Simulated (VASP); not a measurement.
The system is Sr2TeS.

```
CELL_PARAMETERS angstrom
4.53336 0.00000 0.00000
0.00000 4.53336 0.00000
0.00000 0.00000 6.41372
ATOMIC_POSITIONS crystal
S 0.00000 0.00000 0.00000
Sr 0.00000 0.00000 0.50000
Sr 0.50000 0.50000 0.00000
Te 0.50000 0.50000 0.50000
```

Base run:

```yaml
Program: VASP 6.6.1
Functional: PBE
Potentials_or_basis: VASP PAW PBE potentials, release 64 (S, Sr_sv, Te)
Cutoff: 500 eV
k_mesh: 4 × 4 × 4
Occupations: gaussian, width 0.01 eV
Spin: no spin polarisation
```

Its results: band gap on the k mesh 1.94 eV; pressure 0.4 GPa.

Task: After a change of settings the same cell gave: band gap on the k mesh 1.94 eV; pressure -1.2 GPa. Which change was it?
A. dispersion from none to D3(BJ)
B. functional from PBE to r2SCAN; cutoff from 500 eV to 550 eV
C. occupations from gaussian, width 0.01 eV to gaussian, width 0.5 eV

Result: A.

Dispersion adds attraction, which lowers the pressure at fixed volume and, as a term added to the energy, leaves the levels alone.

Caveats: spin-orbit coupling is left out, which moves the levels of the heavy elements.

Wall times with 4 atoms in the input: PBE+D3(BJ) single point, 27 s; PBE single point (2 runs), 33 to 67 s each; r2SCAN single point, 3.1 min. They ran on one MPI rank of Intel Xeon 8481C. Launch command: `mpirun -np 1 vasp_std > vasp.out`. Each time covers all that its run computed. The hosts were shared with other jobs.
